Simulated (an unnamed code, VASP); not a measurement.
## ZrO2 in VASP and in the unnamed code

```
Zr O
1.0
     3.62100   -0.03063    0.03620
     0.02990    3.62020    0.06617
    -0.03823   -0.08819    5.28068
Zr O
2 4
Cartesian
  0.0132 -0.0315 0.0073
  1.8284 1.7143 2.6989
  0.0233 1.7594 1.0586
  0.0064 1.7147 3.6990
  1.8164 -0.0766 1.6476
  1.7968 -0.1198 4.2879
```

Alike in both runs: functional PBE; k mesh 6 × 6 × 4; occupations gaussian, width 0.1 eV; no spin polarisation.

The unnamed code relaxed the structure, and its values are those at the end. VASP's run is a single point on that final structure, the one shown.

|  | VASP | unnamed code |
| --- | --- | --- |
| version | VASP 6.6.1 | unnamed code |
| potentials or method | VASP PAW PBE potentials, release 64 (Zr_sv, O) | scalar-relativistic, plane waves, PAW |
| plane-wave cutoff (eV) | 600 | 420 |
| valence electrons in the cell | 48 | 48 |

VASP gave:

| Quantity | Value |
| --- | --- |
| gap on the k mesh at the Fermi level (eV) | 4.05 |
| least direct gap on the mesh (eV) | 4.13 |
| pressure (GPa) | 0.1 |
| rms of the force components (eV/Å) | 0.010 |

Problem. Which values does the unnamed code return?

Solution. gap on the k mesh at the Fermi level (eV): 4.05; least direct gap on the mesh (eV): 4.13; pressure (GPa): 0.0; rms of the force components (eV/Å): 0.000.

With one functional, cell and mesh, what is left measures potentials, basis and numerics.

Run times:

- unnamed code: 50 s of wall time on 2 threads of an Arm Neoverse V2, started by `dft run input.yaml --threads 2 --pin off --max-ram 5120MiB --backend cpu --events-out ev --progress --plain --runs-dir out`.

Each run was timed once on a host shared with other jobs, which can slow it. The unnamed code's time covers its whole relaxation, of 8 steps. The unnamed code was a development build. These times show the scale of the cost.
